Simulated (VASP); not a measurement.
A run of VASP 6.6.1 is set up as follows.

Contents of INCAR:

```
SYSTEM = AlNi3
PREC = Accurate ; ENCUT = 520
EDIFF = 1E-7 ; ISMEAR = 0
SIGMA = 0.15 ; LREAL = .False.
LASPH = .True. ; NELM = 60
ALGO = Fast ; ISIF = 2
LWAVE = .False. ; LCHARG = .False.
GGA = PS ; NBANDS = 24
```

File KPOINTS:

```
Automatic mesh
0
Gamma
  14 14 14
  0 0 0
```

Contents of POSCAR:

```
AlNi3
1.0
    0.0665027006      2.7552911337      2.7552911337
    2.7552911337      0.0665027006      2.7552911337
    2.7552911337      2.7552911337      0.0665027006
Al Ni
1 3
Direct
    0.5000000000      0.5000000000      0.5000000000
    0.2500000000      0.2500000000      0.2500000000
    0.0000000000      0.0000000000      0.0000000000
    0.7500000000      0.7500000000      0.7500000000
```

Potentials or basis: VASP PAW PBE potentials, release 64 (Al, Ni).

Command:

```bash
$ cat potpaw_PBE.64/Al/POTCAR potpaw_PBE.64/Ni/POTCAR > POTCAR
$ mpirun -np 1 vasp_std > vasp.out
```

Question: What does it give for the band gap on the k mesh?

Answer: Zero (an odd number of electrons rules out a gap without spin polarisation).

Question: What does it give for the largest force?

Answer: 0.057 eV/Å.

Question: Estimate the pressure.

Answer: 20.6 GPa.

Stress tensor (GPa, compression positive):
```
20.60 -4.52 -4.52
-4.52 20.60 -4.52
-4.52 -4.52 20.60
```

Caveat: the cell stands under pressure; the PAW data sets were made with another functional, which shifts forces and pressure a little. Spin polarisation is off, so any magnetic state and its effect on volume and gap are missing.

The PBEsol single point behind this (4 atoms in its input) took 5.4 min of wall time on one MPI rank of Intel Xeon Platinum 8488C (Sapphire Rapids). The host was shared, so the time is rough.
